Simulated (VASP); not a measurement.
# Mg2C (Fm-3m) in VASP: notebook, part 2 of 3

VASP 6.6.1. The steps go on from the part before.

## 4. Single point, PBE

The input, INCAR:

```
SYSTEM = Mg2C
PREC = Accurate
ENCUT = 600
EDIFF = 1E-6
ISMEAR = 0
SIGMA = 0.02
LREAL = .False.
LASPH = .True.
NELM = 120
ALGO = Normal
ISIF = 2
LWAVE = .False.
LCHARG = .False.
GGA = PE
NBANDS = 11
GGA_COMPAT = .False.
```

The input, KPOINTS:

```
regular mesh
0
Gamma
  8 8 8
  0 0 0
```

The input, POSCAR:

```
Mg2C
1.0
    0.0000000000      2.7300846969      2.7300846969
    2.7300846969      0.0000000000      2.7300846969
    2.7300846969      2.7300846969      0.0000000000
Mg C
2 1
Direct
    0.2500000000      0.2500000000      0.2500000000
    0.7500000000      0.7500000000      0.7500000000
    0.0000000000      0.0000000000      0.0000000000
```

Potentials or basis: VASP PAW PBE potentials, release 64 (Mg, C).

Command:

```console
$ cat potpaw_PBE.64/Mg/POTCAR potpaw_PBE.64/C/POTCAR > POTCAR
$ mpirun -np 1 vasp_std > vasp.out
```

OUTCAR:

```text
SYSTEM = Mg2C
   PREC = Accurate
   ENCUT = 600
   EDIFF = 1E-6
   ISMEAR = 0
   LREAL = .False.
   LASPH = .True.
   NELM = 120
   ISIF = 2
   GGA = PE

 ion  position               nearest neighbor table
   1  0.250  0.250  0.250-   3 2.36   3 2.36   3 2.36   3 2.36   2 2.73   2 2.73   2 2.73   2 2.73
                             2 2.73   2 2.73
   2  0.750  0.750  0.750-   3 2.36   3 2.36   3 2.36   3 2.36   1 2.73   1 2.73   1 2.73   1 2.73
                             1 2.73   1 2.73
   3  0.000  0.000  0.000-   2 2.36   2 2.36   2 2.36   1 2.36   2 2.36   1 2.36   1 2.36   1 2.36

  LATTYP: Found a face centered cubic cell.
 ALAT       =     5.4601693938

  Lattice vectors:

 A1 = (   0.0000000000,   2.7300846969,   2.7300846969)
 A2 = (   2.7300846969,   0.0000000000,   2.7300846969)
 A3 = (   2.7300846969,   2.7300846969,   0.0000000000)

Analysis of symmetry for initial positions (statically):
=====================================================================
 Subroutine PRICEL returns:
 Original cell was already a primitive cell.

 Routine SETGRP: Setting up the symmetry group for a
 face centered cubic supercell.

 Subroutine GETGRP returns: Found 48 space group operations
 (whereof 48 operations were pure point group operations)
[... 175 lines left out ...]
      1      -6.9787      2.00000
      2       3.6386      2.00000
      3       3.6386      2.00000
      4       3.6386      2.00000
      5       4.9997      0.00000
      6      10.1227      0.00000
      7      10.1227      0.00000
      8      10.1227      0.00000
      9      13.2209      0.00000
     10      13.2209      0.00000
     11      14.1584      0.00000
[... 309 lines left out ...]
 k-point    24 :      -0.3750    0.2500    0.1250
  band No.  band energies     occupation
      1      -5.2503      2.00000
      2      -0.5451      2.00000
      3       1.6774      2.00000
      4       2.6099      2.00000
      5       7.2507      0.00000
      6       8.3234      0.00000
      7      10.5890      0.00000
      8      10.7662      0.00000
      9      13.1418      0.00000
     10      14.0146      0.00000
     11      16.7149      0.00000

 [... further k-points ...]
[... 5 lines left out ...]
  --------------------------------------------------------------------------------------
  -------------------------------------------------------------------------------------
  Total       -0.0660581     -0.0660581     -0.0660581      0.0000000      0.0000000     -0.0000000
  in kB       -2.6006286     -2.6006286     -2.6006286      0.0000000      0.0000000     -0.0000000
  external PRESSURE =      -2.6006286 kB  Pullay stress =       0.0000000 kB

 VOLUME and BASIS-vectors are now :
 -----------------------------------------------------------------------------
  energy-cutoff  :      600.00
  volume of cell :       40.70
      direct lattice vectors                 reciprocal lattice vectors
     0.000000000  2.730084697  2.730084697    -0.183144501  0.183144501  0.183144501
     2.730084697  0.000000000  2.730084697     0.183144501 -0.183144501  0.183144501
     2.730084697  2.730084697  0.000000000     0.183144501  0.183144501 -0.183144501

 POSITION                                       TOTAL-FORCE (eV/Angst)
 -----------------------------------------------------------------------------------
      1.36504      1.36504      1.36504         0.000000      0.000000      0.000000
      4.09513      4.09513      4.09513        -0.000000     -0.000000     -0.000000
      0.00000      0.00000      0.00000         0.000000     -0.000000      0.000000
 -----------------------------------------------------------------------------------
    total drift:                                0.000000     -0.000000      0.000000

  FREE ENERGIE OF THE ION-ELECTRON SYSTEM (eV)
  ---------------------------------------------------
  free  energy   TOTEN  =       -11.4861754604 eV

  energy  without entropy=      -11.4861754604  energy(sigma->0) =      -11.48617546
```

OSZICAR:

```text
N       E                     dE             d eps       ncg     rms          rms(c)
DAV:   1     0.973934235631E+01    0.97393E+01   -0.34748E+03   638   0.677E+02
DAV:   2    -0.121692572065E+02   -0.21909E+02   -0.20409E+02   901   0.870E+01
DAV:   3    -0.137944437028E+02   -0.16252E+01   -0.16202E+01   789   0.218E+01
DAV:   4    -0.138060672298E+02   -0.11624E-01   -0.11622E-01   731   0.230E+00
DAV:   5    -0.138061359628E+02   -0.68733E-04   -0.68733E-04   755   0.175E-01    0.698E+00
DAV:   6    -0.115256013731E+02    0.22805E+01   -0.14541E+01   733   0.139E+01    0.215E+00
DAV:   7    -0.115077557535E+02    0.17846E-01   -0.18293E-01   671   0.264E+00    0.143E+00
DAV:   8    -0.114904579853E+02    0.17298E-01   -0.66302E-02   650   0.195E+00    0.673E-01
DAV:   9    -0.114870883435E+02    0.33696E-02   -0.44942E-03   734   0.347E-01    0.388E-01
DAV:  10    -0.114861671913E+02    0.92115E-03   -0.35670E-03   680   0.289E-01    0.152E-02
DAV:  11    -0.114861744840E+02   -0.72927E-05   -0.32675E-05   737   0.388E-02    0.107E-02
DAV:  12    -0.114861754604E+02   -0.97634E-06   -0.12358E-06   518   0.649E-03
   1 F= -.11486175E+02 E0= -.11486175E+02  d E =-.110413E-23
```

stdout:

```text
POSCAR found type information on POSCAR MgC
 POSCAR found :  2 types and       3 ions
 scaLAPACK will be used
 LDA part: xc-table for (Slater+PW92), standard interpolation
 POSCAR, INCAR and KPOINTS ok, starting setup
 FFT: planning ... GRIDC
 FFT: planning ... GRID_SOFT
 FFT: planning ... GRID
 WAVECAR not read
 entering main loop
```

Wall time 24 s (1 thread of Intel Xeon 8259CL, shared host); peak memory 0.18 GiB.

What came out:

```yaml
Free_energy: -11.4862 eV
Pressure: -0.3 GPa
Band_gap_on_the_k_mesh: 0.73 eV (least direct gap 1.36 eV)
```

Levels at points of the mesh, in eV from the valence-band top:
| k point | band 1 | band 2 | band 3 | band 4 | band 5 | band 6 | band 7 | band 8 | band 9 |
| --- | --- | --- | --- | --- | --- | --- | --- | --- | --- |
| (0.00, 0.00, 0.00) | -10.62 | 0.00 | 0.00 | 0.00 | 1.36 | 6.48 | 6.48 | 6.48 | 9.58 |
| (0.50, 0.00, 0.00) | -9.12 | -4.70 | -0.42 | -0.42 | 3.30 | 5.54 | 5.54 | 5.82 | 11.05 |
| (0.50, 0.50, 0.00) | -8.65 | -4.01 | -1.52 | -1.52 | 0.73 | 4.01 | 8.80 | 9.20 | 9.20 |

A k mesh can miss the band edges.

(Part 2 of 3 ends here.)
